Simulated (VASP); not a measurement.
A run of VASP 6.6.1 is set up as follows.

The input POSCAR:

```
ZnSnN2
1.0
    3.2102348802      0.0000000000      0.0000000000
    0.0000000000      4.2915871166      0.0000000000
    0.0000000000      0.0000000000      6.5800481296
Zn N Sn
2 4 2
Direct
    0.0000000000      0.0000000000      0.9006279581
    0.5000000000      0.5000000000      0.0993720419
    0.0000000000      0.5000000000      0.8658461588
    0.5000000000      0.0000000000      0.1341538412
    0.0000000000      0.5000000000      0.4031389688
    0.5000000000      0.0000000000      0.5968610312
    0.0000000000      0.0000000000      0.3624769080
    0.5000000000      0.5000000000      0.6375230920
```

The input INCAR.step1:

```
PREC = Accurate
ENCUT = 520
EDIFF = 1E-5
ISMEAR = 0
SIGMA = 0.01
LREAL = False
LASPH = True
NELM = 80
ALGO = Normal
ISIF = 2
LWAVE = True
NBANDS = 46
GGA = PE
KPAR = 4
```

Contents of INCAR.step2:

```
PREC = Accurate
ENCUT = 520
EDIFF = 1E-6
ISMEAR = 0
SIGMA = 0.01
LREAL = False
LASPH = True
NELM = 80
ALGO = Normal
ISIF = 2
LWAVE = False
LCHARG = True
GGA = PE
LHFCALC = True
AEXX = 0.25
PRECFOCK = Fast
LVHAR = True
NBANDS = 46
ISTART = 1
KPAR = 4
```

KPOINTS

```
regular mesh
0
Gamma
  4 4 2
```

Potentials or basis: VASP PAW PBE potentials, release 64 (Zn, N, Sn_d).

The run is started by

```console
$ cat potpaw_PBE.64/Zn/POTCAR potpaw_PBE.64/N/POTCAR potpaw_PBE.64/Sn_d/POTCAR > POTCAR
$ cp INCAR.step1 INCAR
$ mpirun -np 4 vasp_std > vasp.out
$ cp INCAR.step2 INCAR
$ mpirun -np 4 vasp_std > vasp.out
```

**Question.** Predict the pressure.

**Answer.** -1.4 GPa.

**Question.** What does it give for the largest force?

**Answer.** 0.209 eV/Å.

**Question.** Estimate the band gap on the k mesh.

**Answer.** 2.56 eV (least direct gap 2.77 eV).

Forces on the atoms (eV/Å):
```
Zn   0.000  0.000 -0.020
Zn   0.000  0.000  0.020
N    0.000  0.000 -0.209
N    0.000  0.000  0.209
N    0.000  0.000  0.128
N    0.000  0.000 -0.128
Sn   0.000  0.000  0.028
Sn   0.000  0.000 -0.028
```

Caveat: the k points lie up to 0.49 Å⁻¹ apart; the PAW data sets were made with another functional, which shifts forces and pressure a little; spin-orbit coupling is left out, which moves the levels of the heavy elements. A k mesh can miss the band edges.

Run time: the PBE0 single point behind this (8 atoms in its input) took 32 min on 4 MPI ranks of AMD EPYC 7R13 (Zen 3). The host was shared, so the time is rough.
